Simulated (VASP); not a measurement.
Input of a VASP 6.6.1 run:

INCAR

```
SYSTEM = W2NCl2
PREC = Accurate
ENCUT = 520
EDIFF = 1E-7
ISMEAR = 0
SIGMA = 0.1
LREAL = .False.
LASPH = .True.
NELM = 100
ALGO = Normal
ISIF = 2
LWAVE = .False.
LCHARG = .False.
LDIPOL = .True.
IDIPOL = 3
DIPOL = 0.5 0.5 0.474
GGA = PE
IVDW = 12
NBANDS = 32
```

File KPOINTS:

```
regular mesh
0
Gamma
  15 15 1
  0 0 0
```

Contents of POSCAR:

```
W2NCl2
1.0
    3.0486368438      0.0000000000      0.0000000000
   -1.5243184219      2.6401969536      0.0000000000
    0.0000000000      0.0000000000     35.8568815352
W N Cl
2 1 2
Direct
    0.3333333333      0.6666666667      0.5065149413
    0.6666666667      0.3333333333      0.4416991404
    0.0000000000      0.0000000000      0.4741070409
    0.0000000000      0.0000000000      0.5597497094
    0.0000000000      0.0000000000      0.3884643723
```

Potentials or basis: VASP PAW PBE potentials, release 64 (W_sv, N, Cl).

Run with:

```sh
$ cat potpaw_PBE.64/W_sv/POTCAR potpaw_PBE.64/N/POTCAR potpaw_PBE.64/Cl/POTCAR > POTCAR
$ mpirun -np 1 vasp_std > vasp.out
```

**Question.** Predict the band gap on the k mesh.

**Answer.** Zero (an odd number of electrons rules out a gap without spin polarisation).

**Question.** Predict the dispersion energy per atom.

**Answer.** -0.336 eV.

**Question.** Predict the largest force.

**Answer.** 0.089 eV/Å.

Forces on the atoms (eV/Å):
```
W    0.000  0.000  0.089
W    0.000  0.000 -0.089
N    0.000  0.000  0.000
Cl   0.000  0.000  0.025
Cl   0.000  0.000 -0.025
```

Caveat: the cell differs from its parent crystal (biaxial strain -0.020, then relaxed in part); spin-orbit coupling is left out, which moves the levels of the heavy elements; an odd number of electrons without spin polarisation forces a metal; a magnetic or distorted state may lie lower.

The PBE+D3(BJ) single point behind this (5 atoms in its input) took 6.5 min (wall time) on one MPI rank of Intel Xeon Platinum 8259CL (Skylake/Cascade Lake). The host was shared with other jobs, which can slow a run.
